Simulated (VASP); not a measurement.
# SiO2 (P3_221) in VASP: further runs

The runs below take SiO2 through single point, with PBEsol.

All numbers are computed with VASP 6.6.1; they aren't measurements. Logs are shortened: lines on timing, memory, paths and dates and some standing lists are left out, and cuts for length are marked.

### 1 The cell of the first run

The structure is trigonal, space group P3_221 (No. 154). Conventional cell: a = 5.080 Å, b = 5.080 Å, c = 5.559 Å, α = 90.00°, β = 90.00°, γ = 120.00°. Within 2.2 Å of Si (site symmetry 2) lie 4 O at 1.63 Å. Within 2.2 Å of O (site symmetry 1) lie 2 Si at 1.63 Å.

### 2 Single point, PBEsol (mode 1 (-64.3 1/cm) frozen in, largest displacement -0.260 Å)

Contents of INCAR:

```
PREC = Accurate
ENCUT = 600
EDIFF = 1E-6
ISMEAR = 0
SIGMA = 0.05
LREAL = False
LASPH = True
NELM = 120
ALGO = Normal
ISIF = 2
LWAVE = False
LCHARG = True
GGA = PS
LELF = True
LVHAR = True
NBANDS = 34
GGA_COMPAT = False
```

Contents of KPOINTS:

```
Automatic mesh
0
Gamma
  6 6 4
```

Contents of POSCAR:

```
SiO2
1.0
    5.0797170108      0.0000000000      0.0000000000
   -2.5398585054      4.3991639754      0.0000000000
    0.0000000000      0.0000000000      5.5590141059
Si O
3 6
Direct
    0.5178139402      0.0000000000      0.0000000000
    0.4821860598      0.4821860598      0.3333333333
    0.0000000000      0.5178139402      0.6666666667
    0.4154623971      0.1695822193      0.1978485707
    0.1695822193      0.4154623971      0.4688180960
    0.8304177807      0.2458801777      0.8645152374
    0.5845376029      0.7541198223      0.1354847626
    0.7541198223      0.5845376029      0.5311819040
    0.2458801777      0.8304177807      0.8021514293
```

Potentials or basis: VASP PAW PBE potentials, release 64 (Si, O).

Launch:

```
$ cat potpaw_PBE.64/Si/POTCAR potpaw_PBE.64/O/POTCAR > POTCAR
$ mpirun -np 1 vasp_std > vasp.out
```

OUTCAR:

```text
PREC = Accurate
   ENCUT = 600
   EDIFF = 1E-6
   ISMEAR = 0
   LREAL = False
   LASPH = True
   NELM = 120
   ISIF = 2
   GGA = PS

 ion  position               nearest neighbor table
   1  0.518  0.000  0.000-   7 1.63   6 1.63   4 1.63   9 1.63   2 3.15   3 3.15   2 3.15   3 3.15

   2  0.482  0.482  0.333-   4 1.63   5 1.63   8 1.63   7 1.63   1 3.15   1 3.15   3 3.15   3 3.15

   3  0.000  0.518  0.667-   8 1.63   9 1.63   5 1.63   6 1.63   1 3.15   1 3.15   2 3.15   2 3.15

   4  0.415  0.170  0.198-   2 1.63   1 1.63
   5  0.170  0.415  0.469-   2 1.63   3 1.63
   6  0.830  0.246  0.865-   1 1.63   3 1.63
   7  0.585  0.754  0.135-   1 1.63   2 1.63
   8  0.754  0.585  0.531-   3 1.63   2 1.63
   9  0.246  0.830  0.802-   3 1.63   1 1.63

  LATTYP: Found a hexagonal cell.
 ALAT       =     5.0797170108
 C/A-ratio  =     1.0943550781

  Lattice vectors:

 A1 = (   5.0797170108,   0.0000000000,   0.0000000000)
 A2 = (  -2.5398585054,   4.3991639754,   0.0000000000)
 A3 = (   0.0000000000,   0.0000000000,   5.5590141059)

Analysis of symmetry for initial positions (statically):
=====================================================================
 Subroutine PRICEL returns:
 Original cell was already a primitive cell.

 Routine SETGRP: Setting up the symmetry group for a
 hexagonal supercell.

 Subroutine GETGRP returns: Found  6 space group operations
 (whereof  2 operations were pure point group operations)
 out of a pool of 24 trial point group operations.

The static configuration has the point symmetry C_2 .
 The point group associated with its full space group is D_3 .

Analysis of symmetry for dynamics (positions and initial velocities):
=====================================================================
 Subroutine PRICEL returns:
 Original cell was already a primitive cell.

 Routine SETGRP: Setting up the symmetry group for a
 hexagonal supercell.

 Subroutine GETGRP returns: Found  6 space group operations
 (whereof  2 operations were pure point group operations)
 out of a pool of 24 trial point group operations.

The dynamic configuration has the point symmetry C_2 .
 The point group associated with its full space group is D_3 .

 Subroutine INISYM returns: Found  6 space group operations
[... 112 lines left out ...]
   EDIFFG = 0.1E-04   stopping-criterion for IOM
   NSW    =      0    number of steps for IOM
   IBRION =     -1    ionic relax: 0-MD 1-quasi-New 2-CG
   NFREE  =      0    steps in history (QN), initial steepest desc. (CG)
   ISIF   =      2    stress and relaxation
   ISYM   =      2    0-nonsym 1-usesym 2-fastsym
   POTIM  = 0.5000    time-step for ionic-motion
   TEBEG  =    0.0;   TEEND  =   0.0 temperature during run
   PSTRESS=    0.0 pullay stress
   NELECT =      48.0000    total number of electrons
   NUPDOWN=      -1.0000    fix difference up-down
   EMIN   =  10.00;   EMAX   =-10.00  energy-range for DOS
   EFERMI =   0.00;   METHOD = LEGACY
   ISMEAR =     0;   SIGMA  =   0.05  broadening in eV -4-tet -1-fermi 0-gaus
   EFERMI_NEDOS =   21; number of points for ismear=-14 and -15
   IALGO  =     38    algorithm
   IMIX   =      4    mixing-type and parameters
     AMIX     =   0.40;   BMIX     =  1.00
     AMIX_MAG =   1.60;   BMIX_MAG =  1.00
  volume/ion in A,a.u.               =      13.80        93.15
  Fermi-wavevector in a.u.,A,eV,Ry     =   1.192393  2.253296 19.344779  1.421801
  Thomas-Fermi vector in A             =   2.328432
   LORBIT       =      0    0 simple, 1 ext, 2 COOP (PROOUT), +10 PAW based schemes
   GGA     = PS    functional components
   LHFCALC =     F    Hartree Fock is set to
   AEXX    =    0.0000 exact exchange contribution
   IVDW    =     0    specifies the selected vdW correction
   LEPSILON=     F    determine dielectric tensor
   LRPA    =     F    only Hartree local field effects (RPA)
 non-spin polarized calculation
 Gauss-broadening in eV      SIGMA  =   0.05
  energy-cutoff  :      600.00
  volume of cell :      124.22
 maximum number of plane-waves:      4194
 NGX is ok and might be reduce to    42
   NGX = 21   NGY = 21   NGZ = 23

 number of electron      48.0000000 magnetization

 Free energy of the ion-electron system (eV)
  ---------------------------------------------------
  ext. energy  EPLUGINS =         0.00000000
  ---------------------------------------------------
  free energy    TOTEN  =       -73.97422559 eV

  energy without entropy =      -73.97422559  energy(sigma->0) =      -73.97422559

 E-fermi :   0.5385     XC(G=0):  -8.9219

 val. band max:        0.3243694311   @ k =   0.5000  -0.0000   0.0000
 cond. band min:       5.7735864703   @ k =   0.0000   0.0000   0.0000
 fundamental gap:      5.4492170391
 Fermi energy:         0.5385489427

 k-point     1 :       0.0000    0.0000    0.0000
  band No.  band energies     occupation
      1     -18.7849      2.00000
      2     -17.3623      2.00000
      3     -17.3623      2.00000
      4     -16.7793      2.00000
      5     -16.7372      2.00000
      6     -16.7372      2.00000
[... 877 lines left out ...]
     33      11.5095      0.00000
     34      11.5272      0.00000

------------------------ aborting loop because EDIFF is reached ----------------------------------------

  FORCE on cell =-STRESS in cart. coord.  units (eV):
  Direction    XX          YY          ZZ          XY          YZ          ZX
  --------------------------------------------------------------------------------------
  -------------------------------------------------------------------------------------
  Total       -3.6764665     -3.6764665     -3.6429701      0.0000000     -0.0000000      0.0000000
  in kB      -47.4169654    -47.4169654    -46.9849467      0.0000000     -0.0000000      0.0000000
  external PRESSURE =     -47.2729591 kB  Pullay stress =       0.0000000 kB

 VOLUME and BASIS-vectors are now :
 -----------------------------------------------------------------------------
  energy-cutoff  :      600.00
  volume of cell :      124.22
      direct lattice vectors                 reciprocal lattice vectors
     5.079717011  0.000000000  0.000000000     0.196861360  0.113657959  0.000000000
    -2.539858505  4.399163975  0.000000000     0.000000000  0.227315919  0.000000000
     0.000000000  0.000000000  5.559014106     0.000000000  0.000000000  0.179888013

 POSITION                                       TOTAL-FORCE (eV/Angst)
 -----------------------------------------------------------------------------------
      2.63035      0.00000      0.00000         0.038356     -0.000000     -0.000000
      1.22468      2.12122      1.85300        -0.019178     -0.033217     -0.000000
     -1.31517      2.27795      3.70601        -0.019178      0.033217     -0.000000
      1.67972      0.74602      1.09984         0.121851      0.138986     -0.083341
     -0.19379      1.82769      2.60617         0.059440      0.175019      0.083341
      3.59379      1.08167      4.80585        -0.181291      0.036033     -0.083341
      1.05393      3.31750      0.75316        -0.181291     -0.036033      0.083341
      2.34607      2.57148      2.95285         0.059440     -0.175019     -0.083341
     -0.86014      3.65314      4.45917         0.121851     -0.138986      0.083341
 -----------------------------------------------------------------------------------
    total drift:                                0.000001      0.000002      0.000000

  FREE ENERGIE OF THE ION-ELECTRON SYSTEM (eV)
  ---------------------------------------------------
  free  energy   TOTEN  =       -73.9742255885 eV

  energy  without entropy=      -73.9742255885  energy(sigma->0) =      -73.97422559
```

OSZICAR:

```text
N       E                     dE             d eps       ncg     rms          rms(c)
DAV:   1     0.303835352673E+03    0.30384E+03   -0.26744E+04  1632   0.145E+03
DAV:   2    -0.608888197113E+02   -0.36472E+03   -0.35053E+03  2142   0.311E+02
DAV:   3    -0.823632491363E+02   -0.21474E+02   -0.21368E+02  2078   0.798E+01
DAV:   4    -0.826170156757E+02   -0.25377E+00   -0.25347E+00  2040   0.965E+00
DAV:   5    -0.826207843654E+02   -0.37687E-02   -0.37662E-02  2054   0.117E+00    0.239E+01
DAV:   6    -0.740511285221E+02    0.85697E+01   -0.31519E+01  1918   0.295E+01    0.118E+01
DAV:   7    -0.739962073742E+02    0.54921E-01   -0.85713E-01  1968   0.455E+00    0.430E+00
DAV:   8    -0.739664692996E+02    0.29738E-01   -0.39138E-02  2056   0.153E+00    0.158E+00
DAV:   9    -0.739719738210E+02   -0.55045E-02   -0.19102E-02  1848   0.102E+00    0.348E-01
DAV:  10    -0.739742715760E+02   -0.22978E-02   -0.43184E-03  1968   0.323E-01    0.105E-01
DAV:  11    -0.739742124854E+02    0.59091E-04   -0.12208E-03  2000   0.198E-01    0.273E-02
DAV:  12    -0.739742213008E+02   -0.88154E-05   -0.35323E-05  2032   0.336E-02    0.225E-02
DAV:  13    -0.739742252444E+02   -0.39435E-05   -0.26469E-05  1904   0.263E-02    0.341E-03
DAV:  14    -0.739742255885E+02   -0.34416E-06   -0.93676E-07  1512   0.579E-03
   1 F= -.73974226E+02 E0= -.73974226E+02  d E =-.853013E-11
```

It took 2.2 min on 1 thread of Intel Xeon 6975P-C, shared host; peak memory 0.31 GiB.

Results:

```
Free energy            : -73.9742 eV
Pressure               : -4.7 GPa
Largest force          : 0.203 eV/Å
Band gap on the k mesh : 5.45 eV, indirect (least direct gap 5.81 eV)
```

Forces in eV/Å, atoms in the order of the input:
```
Si   0.038  0.000  0.000
Si  -0.019 -0.033  0.000
Si  -0.019  0.033  0.000
O    0.122  0.139 -0.083
O    0.059  0.175  0.083
O   -0.181  0.036 -0.083
O   -0.181 -0.036  0.083
O    0.059 -0.175 -0.083
O    0.122 -0.139  0.083
```

Caveat: the cell differs from its parent crystal (mode 1 (-64.3 1/cm) frozen in, largest displacement -0.260 Å); the PAW data sets were made with another functional, which shifts forces and pressure a little.

### 3 Single point, PBEsol (mode 1 (-64.3 1/cm) frozen in, largest displacement +0.195 Å)

Contents of INCAR:

```
SYSTEM = SiO2
PREC = Accurate ; ENCUT = 600
EDIFF = 1E-6 ; ISMEAR = 0
SIGMA = 0.05 ; LREAL = .False.
LASPH = .True. ; NELM = 120
ALGO = Normal ; ISIF = 2
LWAVE = .False. ; LCHARG = .False.
GGA = PS ; NBANDS = 34
GGA_COMPAT = .False.
```

Contents of KPOINTS:

```
regular mesh
0
Gamma
  6 6 4
  0 0 0
```

Contents of POSCAR:

```
SiO2
1.0
    5.0797170108      0.0000000000      0.0000000000
   -2.5398585054      4.3991639754      0.0000000000
    0.0000000000      0.0000000000      5.5590141059
Si O
3 6
Direct
    0.4866395449      0.0000000000      0.0000000000
    0.5133604551      0.5133604551      0.3333333333
    0.0000000000      0.4866395449      0.6666666667
    0.4154623971      0.2363429329      0.1432802386
    0.2363429329      0.4154623971      0.5233864280
    0.7636570671      0.1791194641      0.8099469053
    0.5845376029      0.8208805359      0.1900530947
    0.8208805359      0.5845376029      0.4766135720
    0.1791194641      0.7636570671      0.8567197614
```

Potentials or basis: VASP PAW PBE potentials, release 64 (Si, O).

Launch:

```
$ cat potpaw_PBE.64/Si/POTCAR potpaw_PBE.64/O/POTCAR > POTCAR
$ mpirun -np 1 vasp_std > vasp.out
```

Wall time 2.1 min (1 thread of Intel Xeon 6975P-C, shared host); peak memory 0.32 GiB.

Results (log left out):

| Quantity | Value |
| --- | --- |
| Free energy | -73.9938 eV |
| Pressure | -2.6 GPa |
| Largest force | 0.103 eV/Å |
| Band gap on the k mesh | 5.50 eV, indirect (least direct gap 5.80 eV) |

Forces on the atoms (eV/Å):
```
Si  -0.031  0.000  0.000
Si   0.015  0.027  0.000
Si   0.015 -0.027  0.000
O    0.091  0.043  0.023
O   -0.009  0.101 -0.023
O   -0.083  0.058  0.023
O   -0.083 -0.058 -0.023
O   -0.009 -0.101  0.023
O    0.091 -0.043 -0.023
```

Levels at points of the mesh, in eV from the valence-band top:
```csv
k point,band 20,band 21,band 22,band 23,band 24,band 25,band 26,band 27,band 28,band 29
"(0.00, 0.00, 0.00)",-0.95,-0.95,-0.40,-0.40,-0.30,5.50,8.83,8.83,9.01,9.01
"(0.50, 0.00, 0.00)",-1.12,-1.08,-0.90,-0.30,0.00,7.57,8.39,9.31,9.40,9.65
"(0.00, 0.00, 0.50)",-1.70,-1.13,-0.21,-0.04,-0.04,7.35,7.35,8.40,9.48,9.48
"(0.50, 0.00, 0.50)",-1.24,-0.87,-0.71,-0.66,-0.28,8.21,8.79,9.15,9.30,9.72
```

Caveat: the cell differs from its parent crystal (mode 1 (-64.3 1/cm) frozen in, largest displacement +0.195 Å); the PAW data sets were made with another functional, which shifts forces and pressure a little.

(Continued in part 2 of 3.)
